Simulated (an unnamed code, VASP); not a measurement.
Two plane-wave programs on ZnO

File INCAR:

```
SYSTEM = ZnO
PREC = Accurate
ENCUT = 520
EDIFF = 1E-6
ISMEAR = 0
SIGMA = 0.05
LREAL = .False.
LASPH = .True.
NELM = 120
ALGO = Normal
ISIF = 2
LWAVE = .False.
LCHARG = .True.
LDIPOL = .True.
IDIPOL = 3
DIPOL = 0.5 0.5 0.377
GGA = PE
IVDW = 12
LELF = .True.
LVHAR = .True.
LVACPOTAV = .True.
NBANDS = 26
GGA_COMPAT = .False.
NELMDL = -8
```

The input KPOINTS:

```
regular mesh
0
Gamma
  9 9 1
  0 0 0
```

File POSCAR:

```
ZnO
1.0
    3.2718507653      0.0000000000      0.0000000000
   -1.6359253827      2.8335058801      0.0000000000
    0.0000000000      0.0000000000     17.5000000000
Zn O
2 2
Direct
    0.3333333333      0.6666666667      0.2571428571
    0.5000000000      1.0000000000      0.4971428571
    0.6666666667      0.3333333333      0.2571428571
    0.1666666667      1.3333333333      0.4971428571
```

Input for the unnamed code:

```yaml
crystal:
  lattice:
    - [3.2718507653, 0.0, 0.0]
    - [-1.6359253827, 2.8335058801, 0.0]
    - [0.0, 0.0, 17.5]
  atoms:
    - { symbol: Zn, position: [0.3333333333, 0.6666666667, 0.2571428571] }
    - { symbol: O, position: [0.6666666667, 0.3333333333, 0.2571428571] }
    - { symbol: Zn, position: [0.5, 1.0, 0.4971428571] }
    - { symbol: O, position: [0.1666666667, 1.3333333333, 0.4971428571] }
basis:
  ecutwfc: 420
kpoints:
  mp_grid: { grid: [9, 9, 1] }
hamiltonian:
  xc: pbe
  pseudopotentials: { kind: paw, paw: { folder: soft_1 } }
  dispersion: d3bj
scf:
  occupations: { method: gaussian, width: 0.05 }
output:
  forces: true
  eigenvalues: true
efield:
  axis: 3
  dipole_correction: true
  ramp_width: 0.04
```

Alike in both runs: task single point; functional PBE; dispersion D3(BJ); k mesh 9 × 9 × 1; occupations gaussian, width 0.05 eV; no spin polarisation.

|  | VASP | unnamed code |
| --- | --- | --- |
| version | VASP 6.6.1 | unnamed code |
| potentials or method | VASP PAW PBE potentials, release 64 (Zn, O), cutoff 520 eV | scalar-relativistic, plane waves, PAW |
| valence electrons in the cell | 36 | 36 |

|  | VASP | unnamed code | unnamed code less VASP |
| --- | --- | --- | --- |
| gap on the k mesh at the Fermi level (eV) | 1.35 | 1.34 | -0.009 |
| least direct gap on the mesh (eV) | 1.35 | 1.34 | -0.009 |
| rms of the force components (eV/Å) | 0.030 | 0.029 | -0.0002 |

How long it took:

- unnamed code: 5.9 s of wall time on 1 thread of an Intel Xeon 6975P-C (Granite Rapids), started by `dft run input.yaml --threads 1 --pin off --max-ram 3072MiB --backend cpu --events-out ev --progress --plain --runs-dir out`.

Each time is that of a single run on a shared host, so it is rough. A run may also have computed things that aren't shown. The unnamed code was a development build. These times show the scale of the cost.
